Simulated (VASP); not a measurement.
# C (Fd-3m) in VASP: vibrations by perturbation theory with PBE

Aim: the vibrations by perturbation theory of C with PBE.

Program: VASP 6.6.1. These are calculated values, not measurements. Logs are shortened: lines on timing, memory, paths and dates and some standing lists are left out, and cuts for length are marked.

**1. The cell of the first run**

The structure is cubic, space group Fd-3m (No. 227). The conventional cell has a = 3.567 Å, b = 3.567 Å, c = 3.567 Å, α = 90.00°, β = 90.00°, γ = 90.00°. C (site symmetry -43m) has 4 C at 1.54 Å within 2.1 Å.

**2. Vibrations by perturbation theory, PBE**

INCAR reads:

```
ALGO = Normal
EDIFF = 1E-8
ENCUT = 600
GGA = PE
GGA_COMPAT = F
IBRION = 8
ISIF = 2
ISMEAR = 0
LASPH = T
LCHARG = F
LEPSILON = T
LREAL = F
LWAVE = F
NBANDS = 11
NELM = 120
NSW = 1
PREC = Accurate
SIGMA = 0.01
```

KPOINTS reads:

```
k-points
0
Gamma
  12 12 12
```

POSCAR reads:

```
C
1.0
    0.0000000000      1.7833700000      1.7833700000
    1.7833700000      0.0000000000      1.7833700000
    1.7833700000      1.7833700000      0.0000000000
C
2
Direct
    0.0000000000      0.0000000000      0.0000000000
    0.2500000000      0.2500000000      0.2500000000
```

Potentials or basis: VASP PAW PBE potentials, release 64 (C).

Launch:

```bash
$ cat potpaw_PBE.64/C/POTCAR > POTCAR
$ mpirun -np 1 vasp_std > vasp.out
```

OUTCAR:

```text
EDIFF = 1E-8
   ENCUT = 600
   GGA = PE
   IBRION = 8
   ISIF = 2
   ISMEAR = 0
   LASPH = T
   LEPSILON = T
   LREAL = F
   NELM = 120
   NSW = 1
   PREC = Accurate

 ion  position               nearest neighbor table
   1  0.000  0.000  0.000-   2 1.54   2 1.54   2 1.54   2 1.54
   2  0.250  0.250  0.250-   1 1.54   1 1.54   1 1.54   1 1.54

  LATTYP: Found a face centered cubic cell.
 ALAT       =     3.5667400000

  Lattice vectors:

 A1 = (   0.0000000000,   1.7833700000,   1.7833700000)
 A2 = (   1.7833700000,   0.0000000000,   1.7833700000)
 A3 = (   1.7833700000,   1.7833700000,   0.0000000000)

Analysis of symmetry for initial positions (statically):
=====================================================================
 Subroutine PRICEL returns:
 Original cell was already a primitive cell.

 Routine SETGRP: Setting up the symmetry group for a
 face centered cubic supercell.

 Subroutine GETGRP returns: Found 48 space group operations
 (whereof 24 operations were pure point group operations)
 out of a pool of 48 trial point group operations.

The static configuration has the point symmetry T_d .
 The point group associated with its full space group is O_h .

Analysis of symmetry for dynamics (positions and initial velocities):
=====================================================================
 Subroutine PRICEL returns:
 Original cell was already a primitive cell.

 Routine SETGRP: Setting up the symmetry group for a
 face centered cubic supercell.

 Subroutine GETGRP returns: Found 48 space group operations
 (whereof 24 operations were pure point group operations)
 out of a pool of 48 trial point group operations.

The dynamic configuration has the point symmetry T_d .
 The point group associated with its full space group is O_h .

 Subroutine INISYM returns: Found 48 space group operations
 (whereof 24 operations are pure point group operations),
 and found     1 'primitive' translations

----------------------------------------------------------------------------------------

                                     Primitive cell

  volume of cell :      11.3437

  direct lattice vectors                    reciprocal lattice vectors
     0.000000000  1.783370000  1.783370000    -0.280368067  0.280368067  0.280368067
     1.783370000  0.000000000  1.783370000     0.280368067 -0.280368067  0.280368067
     1.783370000  1.783370000  0.000000000     0.280368067  0.280368067 -0.280368067

  length of vectors
     2.522066041  2.522066041  2.522066041     0.485611737  0.485611737  0.485611737

  position of ions in fractional coordinates (direct lattice)
     0.000000000  0.000000000  0.000000000
     0.250000000  0.250000000  0.250000000

  ion indices of the primitive-cell ions
   primitive index   ion index
                 1           1
                 2           2

----------------------------------------------------------------------------------------

 KPOINTS: k-points

Automatic generation of k-mesh.
 Grid dimensions read from file:
 generate k-points for:   12   12   12

 Generating k-lattice:

  Cartesian coordinates                     Fractional coordinates (reciprocal lattice)
    -0.023364006  0.023364006  0.023364006     0.083333333  0.000000000  0.000000000
[... 478 lines left out ...]
           5.956725     0.000000     0.000000
           0.000000     5.956725     0.000000
           0.000000     0.000000     5.956725
 ------------------------------------------------------

 Free energy of the ion-electron system (eV)
  ---------------------------------------------------
  ---------------------------------------------------
  free energy    TOTEN  =        -0.16371051 eV

  energy without entropy =       -0.16371051

------------------------ aborting loop because EDIFF is reached ----------------------------------------

--------------------------------------- Ionic step        2  -------------------------------------------

------------------------ aborting loop because EDIFF is reached ----------------------------------------

--------------------------------------- Ionic step        3  -------------------------------------------

------------------------ aborting loop because EDIFF is reached ----------------------------------------

 PIEZOELECTRIC TENSOR FIELD DIRECTION 3  (e Angst)
 -----------------------------------------------------------------------------
    -0.00010 -0.00000  0.00000           ( -0.00000  0.00000  0.00000)
    -0.00000 -0.00010  0.00000           (  0.00000 -0.00000  0.00000)
     0.00000  0.00000 -0.00026           (  0.00000  0.00000 -0.00001)

 PIEZOELECTRIC TENSOR FIELD DIRECTION 3  (C/m^2)
 -----------------------------------------------------------------------------
    -0.00014 -0.00000  0.00000
    -0.00000 -0.00014  0.00000
     0.00000  0.00000 -0.00037

--------------------------------------- Ionic step        4  -------------------------------------------

 Free energy of the ion-electron system (eV)
  ---------------------------------------------------
  ---------------------------------------------------
  free energy    TOTEN  =        -0.11195803 eV

  energy without entropy =       -0.11195803

------------------------ aborting loop because EDIFF is reached ----------------------------------------

 INTERNAL STRAIN TENSOR  FOR ION    1  DIRECTION 1   (eV/Angst):
 -----------------------------------------------------------------------------
     0.00573  0.00000  0.00000
     0.00000 -0.00236  2.99669
     0.00000  2.99669 -0.00236

 MACROSCOPIC STATIC DIELECTRIC TENSOR (including local field effects in DFT)
 ------------------------------------------------------
           5.849652     0.000000    -0.000000
           0.000000     5.849652    -0.000000
           0.000000    -0.000000     5.849652
 ------------------------------------------------------

 PIEZOELECTRIC TENSOR (including local field effects)  for field in x, y, z        (e  Angst)
          XX          YY          ZZ          XY          YZ          ZX
  --------------------------------------------------------------------------------
  x     0.00000    -0.00000    -0.00000     0.00000     0.00000     0.00000
  y     0.00000     0.00000     0.00000     0.00000    -0.00000    -0.00000
  z     0.00000     0.00000     0.00000    -0.00000     0.00000     0.00000

 PIEZOELECTRIC TENSOR (including local field effects)  for field in x, y, z        (C/m^2)
          XX          YY          ZZ          XY          YZ          ZX
  --------------------------------------------------------------------------------
  x     0.00000    -0.00000    -0.00000     0.00000     0.00000     0.00000
  y     0.00000     0.00000     0.00000     0.00000    -0.00000    -0.00000
  z     0.00000     0.00000     0.00000    -0.00000     0.00000     0.00000

 BORN EFFECTIVE CHARGES (including local field effects) (in |e|, cummulative output)
 ---------------------------------------------------------------------------------
 ion    1
    1    -0.00000     0.00000     0.00000
    2     0.00000     0.00000     0.00000
    3     0.00000     0.00000    -0.00000
 ion    2
    1     0.00000     0.00000     0.00000
    2     0.00000    -0.00000     0.00000
    3     0.00000     0.00000     0.00000

 INTERNAL STRAIN TENSOR FOR ION    2 for displacements in x,y,z  (eV/Angst):
          X           Y           Z          XY          YZ          ZX
  --------------------------------------------------------------------------------
  x    -0.00000    -0.00000    -0.00000     0.00000    -2.99669     0.00000
  y     0.00000    -0.00000     0.00000     0.00000     0.00000    -2.99669
  z    -0.00000    -0.00000    -0.00000    -2.99669     0.00000     0.00000

 SECOND DERIVATIVES (NOT SYMMETRIZED)
 ------------------------------------
               1X          1Y          1Z          2X          2Y          2Z
  1X   -37.257834    0.000000    0.000000   37.257834    0.000000    0.000000
  1Y     0.000000  -37.257834    0.000000    0.000000   37.257834    0.000000
  1Z     0.000000    0.000000  -37.257834    0.000000    0.000000   37.257834
  2X    37.257834    0.000000    0.000000  -37.257834    0.000000    0.000000
  2Y     0.000000   37.257834    0.000000    0.000000  -37.257834    0.000000
  2Z     0.000000    0.000000   37.257834    0.000000    0.000000  -37.257834

 Eigenvectors and eigenvalues of the dynamical matrix
 ----------------------------------------------------

   1 f  =   38.939013 THz   244.661035 2PiTHz 1298.865665 cm-1   161.038746 meV
             X         Y         Z           dx          dy          dz
      0.000000  0.000000  0.000000     0.000000   -0.707107    0.000000
      0.891685  0.891685  0.891685     0.000000    0.707107    0.000000
[... 21 lines left out ...]
   6 f  =    0.000000 THz     0.000000 2PiTHz    0.000000 cm-1     0.000000 meV
             X         Y         Z           dx          dy          dz
      0.000000  0.000000  0.000000     0.000000    0.000000    0.707107
      0.891685  0.891685  0.891685     0.000000    0.000000    0.707107

--------------------------------------------------------------------------------------------------------

 MACROSCOPIC STATIC DIELECTRIC TENSOR IONIC CONTRIBUTION
 ------------------------------------------------------
           0.000000     0.000000     0.000000
           0.000000     0.000000     0.000000
           0.000000     0.000000     0.000000
 ------------------------------------------------------

 ELASTIC MODULI CONTR FROM IONIC RELAXATION (kBar)
 Direction    XX          YY          ZZ          XY          YZ          ZX
 --------------------------------------------------------------------------------
 XX          -0.0000     -0.0000     -0.0000     -0.0000     -0.0000      0.0000
 YY          -0.0000     -0.0000     -0.0000     -0.0000     -0.0000     -0.0000
 ZZ          -0.0000     -0.0000     -0.0000     -0.0000     -0.0000      0.0000
 XY          -0.0000     -0.0000     -0.0000    -34.0426      0.0000      0.0000
 YZ          -0.0000     -0.0000     -0.0000      0.0000    -34.0426      0.0000
 ZX           0.0000     -0.0000      0.0000      0.0000      0.0000    -34.0426
 --------------------------------------------------------------------------------

 PIEZOELECTRIC TENSOR IONIC CONTR  for field in x, y, z        (C/m^2)
          XX          YY          ZZ          XY          YZ          ZX
  --------------------------------------------------------------------------------
  x    -0.00000    -0.00000    -0.00000     0.00000    -0.00000     0.00000
  y    -0.00000     0.00000    -0.00000     0.00000     0.00000     0.00000
  z    -0.00000    -0.00000    -0.00000    -0.00000     0.00000     0.00000
```

It took 71 s on 1 thread of Intel Xeon 8481C, shared host; peak memory 0.2 GiB.

What came out:

* Electronic dielectric tensor (diagonal): 5.85
* Born charges (mean of the diagonal): C +0.00 e
* Highest phonon frequency at Γ: 1299 cm⁻¹

Phonon frequencies in cm⁻¹ (negative: imaginary):
```csv
q point,frequencies
"(0.000, 0.000, 0.000)",0 0 0 1299 1299 1299
```

Electronic dielectric tensor:
```
5.85 0.00 0.00
0.00 5.85 0.00
0.00 0.00 5.85
```

Born effective charge tensors (e):
atom 1, C
```
0.00 0.00 0.00
0.00 0.00 0.00
0.00 0.00 0.00
```
atom 2, C
```
0.00 0.00 0.00
0.00 0.00 0.00
0.00 0.00 0.00
```

Caveat: the cell stands under pressure or tension, which shifts response properties.
